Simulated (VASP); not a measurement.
# PaS (P-6m2) in VASP: a series of runs

PaS is run at these levels: PBE+U; tasks: relaxation of shape and atoms at fixed volume, single point.

Everything below comes from runs of VASP 6.6.1. Logs are shortened: lines on timing, memory, paths and dates and some standing lists are left out, and cuts for length are marked.

## (1) The cell of the first run

It takes space group P-6m2 (No. 187, hexagonal). The conventional cell has a = 3.726 Å, b = 3.726 Å, c = 3.908 Å, α = 90.00°, β = 90.00°, γ = 120.00°. Pa (site symmetry -6m2) has 6 S at 2.91 Å and 8 Pa at 3.73 to 3.91 Å within 4.0 Å. Within 4.0 Å of S (site symmetry -6m2) lie 6 Pa at 2.91 Å and 8 S at 3.73 to 3.91 Å.

## (2) Relaxation of shape and atoms at fixed volume, PBE+U, collinear spin (23.49 Å³/atom)

INCAR reads:

```
PREC = Accurate ; ENCUT = 600
EDIFF = 1E-7 ; ISMEAR = 0
SIGMA = 0.05 ; LREAL = F
LASPH = T ; NELM = 150
ALGO = Normal ; ISIF = 4
LWAVE = F ; LCHARG = F
ISPIN = 2 ; MAGMOM = 1.02 -0.01
LORBIT = 11 ; LMAXMIX = 6
LDAU = T ; LDAUTYPE = 2
LDAUL = 3 -1 ; LDAUU = 3 0
LDAUJ = 0 0 ; LDAUPRINT = 1
GGA = PE ; IBRION = 2
NSW = 60 ; EDIFFG = -0.01
```

KPOINTS reads:

```
regular mesh
0
Gamma
  6 6 6
```

POSCAR reads:

```
PaS
1.0
    3.7255974500      0.0000000000      0.0000000000
   -1.8627987250      3.2264620360      0.0000000000
    0.0000000000      0.0000000000      3.9083605532
Pa S
1 1
Direct
    0.0000000000      0.0000000000     -0.0000009902
    0.6666666667      0.3333333333      0.5000009902
```

Potentials or basis: VASP PAW PBE potentials, release 64 (Pa, S).

Started as:

```console
cat potpaw_PBE.64/Pa/POTCAR potpaw_PBE.64/S/POTCAR > POTCAR
mpirun -np 1 vasp_std > vasp.out
```

OUTCAR:

```text
PREC = Accurate
   ENCUT = 600
   EDIFF = 1E-7
   ISMEAR = 0
   LREAL = F
   LASPH = T
   NELM = 150
   ISIF = 4
   ISPIN = 2
   LORBIT = 11
   GGA = PE
   IBRION = 2
   NSW = 60
   EDIFFG = -0.01

 ion  position               nearest neighbor table
   1  0.000  0.000  1.000-   2 2.91   2 2.91   2 2.91   2 2.91   2 2.91   2 2.91
   2  0.667  0.333  0.500-   1 2.91   1 2.91   1 2.91   1 2.91   1 2.91   1 2.91

  LATTYP: Found a hexagonal cell.
 ALAT       =     3.7255974500
 C/A-ratio  =     1.0490560523

  Lattice vectors:

 A1 = (   3.7255974500,   0.0000000000,   0.0000000000)
 A2 = (  -1.8627987250,   3.2264620360,   0.0000000000)
 A3 = (   0.0000000000,   0.0000000000,   3.9083605532)

Analysis of symmetry for initial positions (statically):
=====================================================================
 Subroutine PRICEL returns:
 Original cell was already a primitive cell.

 Routine SETGRP: Setting up the symmetry group for a
 hexagonal supercell.

 Subroutine GETGRP returns: Found 12 space group operations
 (whereof 12 operations were pure point group operations)
 out of a pool of 24 trial point group operations.

The static configuration has the point symmetry D_3h.

Analysis of symmetry for dynamics (positions and initial velocities):
=====================================================================
 Subroutine PRICEL returns:
 Original cell was already a primitive cell.

 Routine SETGRP: Setting up the symmetry group for a
 hexagonal supercell.

 Subroutine GETGRP returns: Found 12 space group operations
 (whereof 12 operations were pure point group operations)
 out of a pool of 24 trial point group operations.

The dynamic configuration has the point symmetry D_3h.

Analysis of structural, dynamic, and magnetic symmetry:
=====================================================================
 Subroutine PRICEL returns:
 Original cell was already a primitive cell.

 Routine SETGRP: Setting up the symmetry group for a
 hexagonal supercell.

 Subroutine GETGRP returns: Found 12 space group operations
 (whereof 12 operations were pure point group operations)
 out of a pool of 24 trial point group operations.

The overall configuration has the point symmetry D_3h.

 Subroutine INISYM returns: Found 12 space group operations
 (whereof 12 operations are pure point group operations),
 and found     1 'primitive' translations

----------------------------------------------------------------------------------------

                                     Primitive cell

  volume of cell :      46.9804

  direct lattice vectors                    reciprocal lattice vectors
     3.725597450  0.000000000  0.000000000     0.268413325  0.154968506  0.000000000
    -1.862798725  3.226462036  0.000000000     0.000000000  0.309937011  0.000000000
     0.000000000  0.000000000  3.908360553     0.000000000  0.000000000  0.255861757

  length of vectors
     3.725597450  3.725597450  3.908360553     0.309937011  0.309937011  0.255861757
[... 116 lines left out ...]
 conjugate gradient relaxation of ions
 spin polarized calculation
 Gauss-broadening in eV      SIGMA  =   0.05
  energy-cutoff  :      600.00
  volume of cell :       46.98
 maximum number of plane-waves:      1590
 NGX is ok and might be reduce to    30
   NGX = 15   NGY = 15   NGZ = 15

--------------------------------------- Ionic step        1  -------------------------------------------

 number of electron      19.0000000 magnetization       0.7284897

 Free energy of the ion-electron system (eV)
  ---------------------------------------------------
  ext. energy  EPLUGINS =         0.00000000
  ---------------------------------------------------
  free energy    TOTEN  =       -14.42029838 eV

  energy without entropy =      -14.41762609  energy(sigma->0) =      -14.41896224

------------------------ aborting loop because EDIFF is reached ----------------------------------------

  FORCE on cell =-STRESS in cart. coord.  units (eV):
  Direction    XX          YY          ZZ          XY          YZ          ZX
  --------------------------------------------------------------------------------------
  -------------------------------------------------------------------------------------
  Total       -1.9822404     -1.9822404     -1.6138676      0.0000000      0.0000000      0.0000000
  in kB      -67.6004825    -67.6004825    -55.0378389      0.0000000      0.0000000      0.0000000
  external PRESSURE =     -63.4129346 kB  Pullay stress =       0.0000000 kB
[... 53 lines left out ...]
  FREE ENERGIE OF THE ION-ELECTRON SYSTEM (eV)
  ---------------------------------------------------
  free  energy   TOTEN  =       -14.4221390740 eV

  energy  without entropy=      -14.4194929825  energy(sigma->0) =      -14.42081603

atom =   1  type =  1  l = 3

 onsite density matrix

spin component  1

  0.1380  0.0000  0.0000  0.0000  0.0000  0.0000 -0.0000
  0.0000  0.0422  0.0000  0.0000  0.0000 -0.0000 -0.0000
  0.0000  0.0000  0.2075 -0.0000 -0.0000  0.0000 -0.0000
  0.0000  0.0000 -0.0000  0.1573 -0.0000  0.0000  0.0000
  0.0000  0.0000 -0.0000 -0.0000  0.2075  0.0000  0.0000
  0.0000 -0.0000  0.0000  0.0000  0.0000  0.0422  0.0000
 -0.0000 -0.0000 -0.0000  0.0000  0.0000  0.0000  0.0306

spin component  2

  0.1050  0.0000  0.0000 -0.0000  0.0000  0.0000 -0.0000
  0.0000  0.0224  0.0000 -0.0000  0.0000 -0.0000 -0.0000
  0.0000  0.0000  0.0380 -0.0000  0.0000  0.0000 -0.0000
 -0.0000 -0.0000 -0.0000  0.0254 -0.0000  0.0000 -0.0000
  0.0000  0.0000  0.0000 -0.0000  0.0380  0.0000  0.0000
  0.0000 -0.0000  0.0000  0.0000  0.0000  0.0224  0.0000
 -0.0000 -0.0000 -0.0000 -0.0000  0.0000  0.0000  0.0257

 occupancies and eigenvectors

  o =  0.0224  v =  0.0000  0.0000  0.0000  0.0000  0.0000  0.0000  0.0000  0.0000 -0.0382  0.0000  0.0000 -0.0000 -0.9993 -0.0000      0.0000  0.0000  0.0000  0.0000  0.0000  0.0000  0.0000  0.0000  0.0000  0.0000  0.0000  0.0000  0.0000  0.0000
  o =  0.0224  v =  0.0000  0.0000  0.0000  0.0000  0.0000  0.0000  0.0000  0.0000 -0.9993  0.0000 -0.0000  0.0000  0.0382 -0.0000      0.0000  0.0000  0.0000  0.0000  0.0000  0.0000  0.0000  0.0000  0.0000  0.0000  0.0000  0.0000  0.0000  0.0000
  o =  0.0254  v =  0.0000  0.0000  0.0000  0.0000  0.0000  0.0000  0.0000  0.0000 -0.0000 -0.0000  1.0000  0.0000  0.0000  0.0000      0.0000  0.0000  0.0000  0.0000  0.0000  0.0000  0.0000  0.0000  0.0000  0.0000  0.0000  0.0000  0.0000  0.0000
  o =  0.0257  v =  0.0000  0.0000  0.0000  0.0000  0.0000  0.0000  0.0000 -0.0000  0.0000 -0.0000  0.0000  0.0000  0.0000 -1.0000      0.0000  0.0000  0.0000  0.0000  0.0000  0.0000  0.0000  0.0000  0.0000  0.0000  0.0000  0.0000  0.0000  0.0000
  o =  0.0306  v =  0.0000 -0.0000  0.0000  0.0000 -0.0000  0.0000  1.0000  0.0000  0.0000  0.0000  0.0000  0.0000  0.0000  0.0000      0.0000  0.0000  0.0000  0.0000  0.0000  0.0000  0.0000  0.0000  0.0000  0.0000  0.0000  0.0000  0.0000  0.0000
  o =  0.0380  v =  0.0000  0.0000  0.0000  0.0000  0.0000  0.0000  0.0000 -0.0000  0.0000 -0.0000  0.0000  1.0000 -0.0000  0.0000      0.0000  0.0000  0.0000  0.0000  0.0000  0.0000  0.0000  0.0000  0.0000  0.0000  0.0000  0.0000  0.0000  0.0000
  o =  0.0380  v =  0.0000  0.0000  0.0000  0.0000  0.0000  0.0000  0.0000  0.0000 -0.0000 -1.0000 -0.0000 -0.0000 -0.0000  0.0000      0.0000  0.0000  0.0000  0.0000  0.0000  0.0000  0.0000  0.0000  0.0000  0.0000  0.0000  0.0000  0.0000  0.0000
  o =  0.0422  v =  0.0000 -0.9945 -0.0000  0.0000 -0.0000 -0.1046 -0.0000  0.0000  0.0000  0.0000  0.0000  0.0000  0.0000  0.0000      0.0000  0.0000  0.0000  0.0000  0.0000  0.0000  0.0000  0.0000  0.0000  0.0000  0.0000  0.0000  0.0000  0.0000
  o =  0.0422  v =  0.0000  0.1046  0.0000  0.0000  0.0000 -0.9945  0.0000  0.0000  0.0000  0.0000  0.0000  0.0000  0.0000  0.0000      0.0000  0.0000  0.0000  0.0000  0.0000  0.0000  0.0000  0.0000  0.0000  0.0000  0.0000  0.0000  0.0000  0.0000
  o =  0.1050  v =  0.0000  0.0000  0.0000  0.0000  0.0000  0.0000  0.0000  1.0000  0.0000  0.0000 -0.0000  0.0000  0.0000 -0.0000      0.0000  0.0000  0.0000  0.0000  0.0000  0.0000  0.0000  0.0000  0.0000  0.0000  0.0000  0.0000  0.0000  0.0000
  o =  0.1380  v =  1.0000  0.0000 -0.0000  0.0000 -0.0000  0.0000 -0.0000  0.0000  0.0000  0.0000  0.0000  0.0000  0.0000  0.0000      0.0000  0.0000  0.0000  0.0000  0.0000  0.0000  0.0000  0.0000  0.0000  0.0000  0.0000  0.0000  0.0000  0.0000
  o =  0.1573  v = -0.0000 -0.0000 -0.0000  1.0000 -0.0000  0.0000 -0.0000  0.0000  0.0000  0.0000  0.0000  0.0000  0.0000  0.0000      0.0000  0.0000  0.0000  0.0000  0.0000  0.0000  0.0000  0.0000  0.0000  0.0000  0.0000  0.0000  0.0000  0.0000
  o =  0.2075  v = -0.0000  0.0000 -0.0000 -0.0000 -1.0000  0.0000 -0.0000  0.0000  0.0000  0.0000  0.0000  0.0000  0.0000  0.0000      0.0000  0.0000  0.0000  0.0000  0.0000  0.0000  0.0000  0.0000  0.0000  0.0000  0.0000  0.0000  0.0000  0.0000
  o =  0.2075  v =  0.0000  0.0000  1.0000 -0.0000 -0.0000  0.0000 -0.0000  0.0000  0.0000  0.0000  0.0000  0.0000  0.0000  0.0000      0.0000  0.0000  0.0000  0.0000  0.0000  0.0000  0.0000  0.0000  0.0000  0.0000  0.0000  0.0000  0.0000  0.0000

--------------------------------------- Ionic step        3  -------------------------------------------

 number of electron      18.9999999 magnetization       0.7568220

 Free energy of the ion-electron system (eV)
  ---------------------------------------------------
  ext. energy  EPLUGINS =         0.00000000
  ---------------------------------------------------
  free energy    TOTEN  =       -14.42337354 eV

  energy without entropy =      -14.42071275  energy(sigma->0) =      -14.42204314

 E-fermi :  10.1501     XC(G=0): -10.9641

 val. band max:       10.1420275788   @ k =   0.5000   0.0000   0.5000
 cond. band min:      10.1505419919   @ k =   0.0000   0.0000   0.3333
 fundamental gap:      0.0085144131
 Fermi energy:        10.1501424657

 spin component 1

 k-point     1 :       0.0000    0.0000    0.0000
  band No.  band energies     occupation
      1     -33.4195      1.00000
      2      -9.6953      1.00000
      3      -9.1154      1.00000
      4      -9.1154      1.00000
      5      -4.5844      1.00000
      6       6.4330      1.00000
      7       6.4330      1.00000
      8       6.4452      1.00000
      9       7.1464      1.00000
     10       9.3194      1.00000
     11      10.3370      0.00000
     12      10.3370      0.00000
[... 834 lines left out ...]
  FREE ENERGIE OF THE ION-ELECTRON SYSTEM (eV)
  ---------------------------------------------------
  free  energy   TOTEN  =       -14.4233735405 eV

  energy  without entropy=      -14.4207127453  energy(sigma->0) =      -14.42204314

 reached required accuracy - stopping structural energy minimisation

 total charge

# of ion       s       p       d       f       tot
--------------------------------------------------
    1        2.153   5.893   1.282   1.093  10.421
    2        1.322   2.395   0.000   0.000   3.717
--------------------------------------------------
tot          3.474   8.288   1.282   1.093  14.137

 magnetization (x)

# of ion       s       p       d       f       tot
--------------------------------------------------
    1        0.013   0.023   0.060   0.546   0.642
    2       -0.002  -0.025   0.000   0.000  -0.027
--------------------------------------------------
tot          0.011  -0.002   0.060   0.546   0.615
```

Wall time 2.6 min (1 thread of Intel Xeon Platinum 8488C (Sapphire Rapids), shared host); peak memory 0.23 GiB.

Results:

- Free energy: -14.4234 eV
- Energy gained by relaxing: 1.5 meV/atom
- Ionic steps: 3
- Pressure after relaxing: -6.6 GPa
- Net moment: 0.76 μB per cell
- Site moments: Pa +0.64; S -0.03 μB
- Valence electrons inside the program's atomic spheres: Pa 10.42; S 3.72

Step by step:
| step | energy change (eV) | largest force (eV/Å) | pressure (GPa) | volume (Å³) |
| --- | --- | --- | --- | --- |
| 1 | 0.0000 | 0.0000 | -6.34 | 46.98 |
| 2 | -0.0018 | 0.0000 | -6.44 | 46.98 |
| 3 | -0.0031 | 0.0000 | -6.63 | 46.98 |

Final structure:
```
Pa S
1.0
     3.69748    0.00000    0.00000
    -1.84874    3.20211    0.00000
     0.00000    0.00000    3.96804
Pa S
1 1
Cartesian
  0.0000 0.0000 3.9680
  1.8487 1.0674 1.9840
```

Levels at points of the mesh, in eV from the Fermi level:
Spin up:
| k point | band 6 | band 7 | band 8 | band 9 | band 10 | band 11 | band 12 | band 13 | band 14 |
| --- | --- | --- | --- | --- | --- | --- | --- | --- | --- |
| (0.00, 0.00, 0.00) | -3.72 | -3.72 | -3.70 | -3.00 | -0.83 | 0.19 | 0.19 | 0.53 | 0.53 |
| (0.50, 0.00, 0.00) | -6.43 | -5.23 | -3.51 | -2.39 | -0.05 | 0.30 | 0.34 | 0.84 | 1.02 |
| (0.00, 0.00, 0.50) | -7.03 | -3.70 | -3.70 | -0.63 | -0.08 | 0.14 | 0.14 | 0.68 | 0.68 |
| (0.50, 0.00, 0.50) | -5.50 | -5.14 | -4.64 | -0.16 | -0.01 | 0.14 | 0.43 | 0.76 | 0.95 |
Spin down:
```tsv
k point	band 7	band 8	band 9	band 10	band 11	band 12
(0.00, 0.00, 0.00)	-3.67	-3.60	-2.68	-0.51	0.86	0.86
(0.50, 0.00, 0.00)	-5.18	-3.45	-2.12	0.69	0.75	0.81
(0.00, 0.00, 0.50)	-3.67	-3.67	-0.29	0.34	0.34	0.61
(0.50, 0.00, 0.50)	-5.08	-4.60	0.06	0.48	0.84	1.03
```

Eigenvalues of the final occupation matrices:
| site | spin | trace | eigenvalues |
| --- | --- | --- | --- |
| site 1 f | 1 | 0.83 | 0.03 0.04 0.04 0.14 0.16 0.21 0.21 |
| site 1 f | 2 | 0.28 | 0.02 0.02 0.03 0.03 0.04 0.04 0.10 |

Caveat: spin-orbit coupling is left out, which moves the levels of the heavy elements.

[end of part 1 of 2]
